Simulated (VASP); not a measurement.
# BaTiO3 (Amm2) in VASP: further runs

The runs below take BaTiO3 through single point, relaxation of cell and atoms, with LDA.

Program: VASP 6.6.1. These are calculated values, not measurements. Logs are shortened: lines on timing, memory, paths and dates and some standing lists are left out, and cuts for length are marked.

### Step 1. The cell of the first run

It takes space group Amm2 (No. 38, orthorhombic). Conventional cell: a = 3.924 Å, b = 5.588 Å, c = 5.598 Å, α = 90.00°, β = 90.00°, γ = 90.00°. Within 3.6 Å of Ba (site symmetry mm2) lie 12 O at 2.73 to 2.87 Å and 8 Ti at 3.37 to 3.46 Å. Within 2.5 Å of Ti (site symmetry mm2) lie 6 O at 1.87 to 2.08 Å. O (site symmetry m) has 2 Ti at 1.87 to 2.08 Å within 2.5 Å. Within 2.6 Å of O (site symmetry mm2) lie 2 Ti at 1.97 Å.

### Step 2. Single point, LDA

The input, INCAR:

```
PREC = Accurate
ENCUT = 600
EDIFF = 1E-6
ISMEAR = 0
SIGMA = 0.1
LREAL = False
LASPH = True
NELM = 120
ALGO = Normal
ISIF = 2
LWAVE = False
LCHARG = False
NBANDS = 28
GGA_COMPAT = False
```

The input, KPOINTS:

```
regular mesh
0
Gamma
  6 6 6
```

The input, POSCAR:

```
BaTiO3
1.0
    3.9238451583      0.0000000000      0.0000000000
    0.0000000000      2.7938760953      2.7992283069
    0.0000000000     -2.7938760953      2.7992283069
Ba Ti O
1 1 3
Direct
    0.0000000000      0.0020830166      0.0020830166
    0.5000000000      0.5116592446      0.5116592446
    0.5000000000      0.9852925298      0.4910499970
    0.5000000000      0.4910499970      0.9852925298
    0.0000000000      0.4898152121      0.4898152121
```

Potentials or basis: VASP PAW LDA potentials, release 64 (Ba_sv, Ti_sv, O).

On the command line:

```
$ cat potpaw_LDA.64/Ba_sv/POTCAR potpaw_LDA.64/Ti_sv/POTCAR potpaw_LDA.64/O/POTCAR > POTCAR
$ mpirun -np 1 vasp_std > vasp.out
```

OUTCAR:

```text
PREC = Accurate
   ENCUT = 600
   EDIFF = 1E-6
   ISMEAR = 0
   LREAL = False
   LASPH = True
   NELM = 120
   ISIF = 2

 ion  position               nearest neighbor table
   1  0.000  0.002  0.002-   5 2.73   4 2.76   3 2.76   3 2.76   4 2.76   5 2.79   5 2.79   4 2.82
                             3 2.82   3 2.82   4 2.82   5 2.87   2 3.37   2 3.37   2 3.41   2 3.41
   2  0.500  0.512  0.512-   3 1.87   4 1.87   5 1.97   5 1.97   3 2.08   4 2.08   1 3.37   1 3.37
                             1 3.41   1 3.41   1 3.41   1 3.41   1 3.46   1 3.46
   3  0.500  0.985  0.491-   2 1.87   2 2.08   1 2.76   1 2.76   1 2.82   1 2.82
   4  0.500  0.491  0.985-   2 1.87   2 2.08   1 2.76   1 2.76   1 2.82   1 2.82
   5  0.000  0.490  0.490-   2 1.97   2 1.97   1 2.73   1 2.79   1 2.79   1 2.87

  LATTYP: Found a base centered orthorhombic cell.
 ALAT       =     5.5877521906
 B/A-ratio  =     1.0019156940
 C/A-ratio  =     0.7022224724

  Lattice vectors:

 A1 = (   0.0000000000,   2.7938760953,  -2.7992283069)
 A2 = (   0.0000000000,   2.7938760953,   2.7992283069)
 A3 = (   3.9238451583,   0.0000000000,   0.0000000000)

Analysis of symmetry for initial positions (statically):
=====================================================================
 Subroutine PRICEL returns:
 Original cell was already a primitive cell.

 Routine SETGRP: Setting up the symmetry group for a
 base centered orthorhombic supercell.

 Subroutine GETGRP returns: Found  4 space group operations
 (whereof  4 operations were pure point group operations)
 out of a pool of  8 trial point group operations.

The static configuration has the point symmetry C_2v.

Analysis of symmetry for dynamics (positions and initial velocities):
=====================================================================
 Subroutine PRICEL returns:
 Original cell was already a primitive cell.

 Routine SETGRP: Setting up the symmetry group for a
 base centered orthorhombic supercell.

 Subroutine GETGRP returns: Found  4 space group operations
 (whereof  4 operations were pure point group operations)
 out of a pool of  8 trial point group operations.

The dynamic configuration has the point symmetry C_2v.

 Subroutine INISYM returns: Found  4 space group operations
 (whereof  4 operations are pure point group operations),
 and found     1 'primitive' translations

----------------------------------------------------------------------------------------

                                     Primitive cell

  volume of cell :      61.3744

  direct lattice vectors                    reciprocal lattice vectors
     3.923845158  0.000000000  0.000000000     0.254852054  0.000000000  0.000000000
     0.000000000  2.793876095  2.799228307     0.000000000  0.178962840  0.178620657
     0.000000000 -2.793876095  2.799228307     0.000000000 -0.178962840  0.178620657

  length of vectors
     3.923845158  3.954923861  3.954923861     0.254852054  0.252849831  0.252849831

  position of ions in fractional coordinates (direct lattice)
     0.000000000  0.002083017  0.002083017
     0.500000000  0.511659245  0.511659245
     0.500000000  0.985292530  0.491049997
     0.500000000  0.491049997  0.985292530
     0.000000000  0.489815212  0.489815212

  ion indices of the primitive-cell ions
   primitive index   ion index
                 1           1
                 2           2
                 3           3
                 4           4
                 5           5

----------------------------------------------------------------------------------------

 KPOINTS: regular mesh

Automatic generation of k-mesh.
 Grid dimensions read from file:
 generate k-points for:    6    6    6

 Generating k-lattice:

  Cartesian coordinates                     Fractional coordinates (reciprocal lattice)
     0.042475342  0.000000000  0.000000000     0.166666667  0.000000000  0.000000000
     0.000000000  0.029827140  0.029770110     0.000000000  0.166666667  0.000000000
     0.000000000 -0.029827140  0.029770110     0.000000000  0.000000000  0.166666667

  Length of vectors
     0.042475342  0.042141639  0.042141639

  Shift w.r.t. Gamma in fractional coordinates (k-lattice)
     0.000000000  0.000000000  0.000000000

 Subroutine IBZKPT returns following result:
 ===========================================

 Found     52 irreducible k-points:

 Following reciprocal coordinates:
            Coordinates               Weight
  0.000000  0.000000  0.000000      1.000000
  0.166667  0.000000  0.000000      2.000000
  0.333333  0.000000  0.000000      2.000000
  0.500000  0.000000  0.000000      1.000000
  0.000000  0.166667 -0.000000      4.000000
  0.166667  0.166667 -0.000000      8.000000
[... 16 lines left out ...]
  0.333333  0.333333  0.166667      8.000000
  0.500000  0.333333  0.166667      4.000000
 [... further k-points ...]
   k-points           NKPTS =     52   k-points in BZ     NKDIM =     52   number of bands    NBANDS=     28
   number of dos      NEDOS =    301   number of ions     NIONS =      5
   total plane-waves  NPLWV =  32768
   dimension x,y,z NGX =    32 NGY =   32 NGZ =   32
   dimension x,y,z NGXF=    64 NGYF=   64 NGZF=   64
   ions per type =               1   1   3
   NGX,Y,Z   is equivalent  to a cutoff of  13.56, 13.45, 13.45 a.u.
   NGXF,Y,Z  is equivalent  to a cutoff of  27.12, 26.90, 26.90 a.u.
 SYSTEM =  unknown system
   PREC   = accura    normal or accurate (medium, high low for compatibility)
   ISTART =      0    job   : 0-new  1-cont  2-samecut
   ICHARG =      2    charge: 1-file 2-atom 10-const
   ISPIN  =      1    spin polarized calculation?
   LNONCOLLINEAR =      F non collinear calculations
   LSORBIT =      F    spin-orbit coupling
   LASPH  =      T    aspherical Exc in radial PAW
   ENCUT  =  600.0 eV  44.10 Ry    6.64 a.u.   7.84  7.90  7.90*2*pi/ulx,y,z
   NELM   =    120;   NELMIN=  2; NELMDL= -5     # of ELM steps
   EDIFF  = 0.1E-05   stopping-criterion for ELM
   LREAL  =      F    real-space projection
[... 7 lines left out ...]
   TEBEG  =    0.0;   TEEND  =   0.0 temperature during run
   PSTRESS=    0.0 pullay stress
   NELECT =      40.0000    total number of electrons
   NUPDOWN=      -1.0000    fix difference up-down
   EMIN   =  10.00;   EMAX   =-10.00  energy-range for DOS
   EFERMI =   0.00;   METHOD = LEGACY
   ISMEAR =     0;   SIGMA  =   0.10  broadening in eV -4-tet -1-fermi 0-gaus
   EFERMI_NEDOS =   21; number of points for ismear=-14 and -15
   IALGO  =     38    algorithm
   IMIX   =      4    mixing-type and parameters
     AMIX     =   0.40;   BMIX     =  1.00
     AMIX_MAG =   1.60;   BMIX_MAG =  1.00
  volume/ion in A,a.u.               =      12.27        82.83
  Fermi-wavevector in a.u.,A,eV,Ry     =   1.419381  2.682242 27.410883  2.014643
  Thomas-Fermi vector in A             =   2.540408
   LORBIT       =      0    0 simple, 1 ext, 2 COOP (PROOUT), +10 PAW based schemes
   GGA     = CA    functional components
   LHFCALC =     F    Hartree Fock is set to
   AEXX    =    0.0000 exact exchange contribution
   IVDW    =     0    specifies the selected vdW correction
   LEPSILON=     F    determine dielectric tensor
   LRPA    =     F    only Hartree local field effects (RPA)
 non-spin polarized calculation
 Gauss-broadening in eV      SIGMA  =   0.10
  energy-cutoff  :      600.00
  volume of cell :       61.37
 maximum number of plane-waves:      2063
 NGX is ok and might be reduce to    32

 number of electron      39.9999997 magnetization

 Free energy of the ion-electron system (eV)
  ---------------------------------------------------
  ext. energy  EPLUGINS =         0.00000000
  ---------------------------------------------------
  free energy    TOTEN  =       -44.16504863 eV

  energy without entropy =      -44.16504863  energy(sigma->0) =      -44.16504863

 E-fermi :   4.3715     XC(G=0): -11.9559

 val. band max:        3.8676475788   @ k =   0.5000   0.5000   0.5000
 cond. band min:       5.8306636477   @ k =   0.0000   0.0000   0.0000
 fundamental gap:      1.9630160689
 Fermi energy:         4.3714901543

 k-point     1 :       0.0000    0.0000    0.0000
  band No.  band energies     occupation
      1     -51.7024      2.00000
      2     -28.3773      2.00000
      3     -28.3703      2.00000
      4     -28.3463      2.00000
      5     -20.7148      2.00000
      6     -12.8020      2.00000
[... 20 lines left out ...]
     27       8.8647      0.00000
     28      11.5340      0.00000

 k-point     2 :       0.1667    0.0000    0.0000
  band No.  band energies     occupation
      1     -51.7020      2.00000
      2     -28.3766      2.00000
      3     -28.3696      2.00000
      4     -28.3644      2.00000
      5     -20.6752      2.00000
      6     -12.8458      2.00000
[... 20 lines left out ...]
     27       9.4075      0.00000
     28      12.2064      0.00000

 k-point     3 :       0.3333    0.0000    0.0000
  band No.  band energies     occupation
      1     -51.7012      2.00000
      2     -28.4005      2.00000
      3     -28.3751      2.00000
      4     -28.3679      2.00000
      5     -20.5938      2.00000
      6     -13.0379      2.00000
[... 20 lines left out ...]
     27      10.7386      0.00000
     28      12.3006      0.00000

 k-point     4 :       0.5000    0.0000    0.0000
  band No.  band energies     occupation
      1     -51.7008      2.00000
      2     -28.4184      2.00000
      3     -28.3743      2.00000
      4     -28.3672      2.00000
      5     -20.5520      2.00000
      6     -13.1555      2.00000
[... 578 lines left out ...]
     27      11.4681      0.00000
     28      12.6004      0.00000

 k-point    23 :       0.3333    0.3333    0.1667
  band No.  band energies     occupation
      1     -51.6999      2.00000
      2     -28.4194      2.00000
      3     -28.3963      2.00000
      4     -28.3852      2.00000
      5     -20.4907      2.00000
      6     -12.5979      2.00000
[... 20 lines left out ...]
     27      12.3068      0.00000
     28      12.4597      0.00000

 k-point    24 :       0.5000    0.3333    0.1667
  band No.  band energies     occupation
      1     -51.6995      2.00000
      2     -28.4183      2.00000
      3     -28.4136      2.00000
      4     -28.3844      2.00000
      5     -20.4623      2.00000
      6     -12.5417      2.00000
[... 20 lines left out ...]
     27      12.2159      0.00000
     28      12.6927      0.00000

 [... further k-points ...]

------------------------ aborting loop because EDIFF is reached ----------------------------------------

  FORCE on cell =-STRESS in cart. coord.  units (eV):
  Direction    XX          YY          ZZ          XY          YZ          ZX
  --------------------------------------------------------------------------------------
  -------------------------------------------------------------------------------------
  Total        0.8502024      0.8922555      0.8634930      0.0000000      0.0000000      0.0000000
  in kB       22.1945120     23.2923076     22.5414625      0.0000000      0.0000000      0.0000000
  external PRESSURE =      22.6760940 kB  Pullay stress =       0.0000000 kB

 VOLUME and BASIS-vectors are now :
 -----------------------------------------------------------------------------
  energy-cutoff  :      600.00
  volume of cell :       61.37
      direct lattice vectors                 reciprocal lattice vectors
     3.923845158  0.000000000  0.000000000     0.254852054  0.000000000  0.000000000
     0.000000000  2.793876095  2.799228307     0.000000000  0.178962840  0.178620657
     0.000000000 -2.793876095  2.799228307     0.000000000 -0.178962840  0.178620657

 POSITION                                       TOTAL-FORCE (eV/Angst)
 -----------------------------------------------------------------------------------
      0.00000      0.00000      0.01166         0.000000      0.000000     -0.055042
      1.96192      0.00000      2.86450         0.000000      0.000000     -0.064415
      1.96192      1.38085      4.13262         0.000000      0.038607      0.051098
      1.96192     -1.38085      4.13262         0.000000     -0.038607      0.051098
      0.00000      0.00000      2.74221         0.000000      0.000000      0.017261
 -----------------------------------------------------------------------------------
    total drift:                                0.000000      0.000001      0.000013

  FREE ENERGIE OF THE ION-ELECTRON SYSTEM (eV)
  ---------------------------------------------------
  free  energy   TOTEN  =       -44.1650486282 eV

  energy  without entropy=      -44.1650486282  energy(sigma->0) =      -44.16504863
```

Run time: 80 s. Hardware: 1 thread of Oxide Virtual Turin-like, shared host; peak memory 0.2 GiB.

What came out:

```yaml
Free_energy: -44.1650 eV
Pressure: 2.3 GPa
Largest_force: 0.064 eV/Å
Band_gap_on_the_k_mesh: 1.96 eV (least direct gap 2.19 eV)
```

Forces in eV/Å, atoms in the order of the input:
```
Ba   0.000  0.000 -0.055
Ti   0.000  0.000 -0.064
O    0.000  0.039  0.051
O    0.000 -0.039  0.051
O    0.000  0.000  0.017
```

Caveat: spin-orbit coupling is left out, which moves the levels of the heavy elements. A k mesh can miss the band edges.

(Continued in part 2 of 2.)
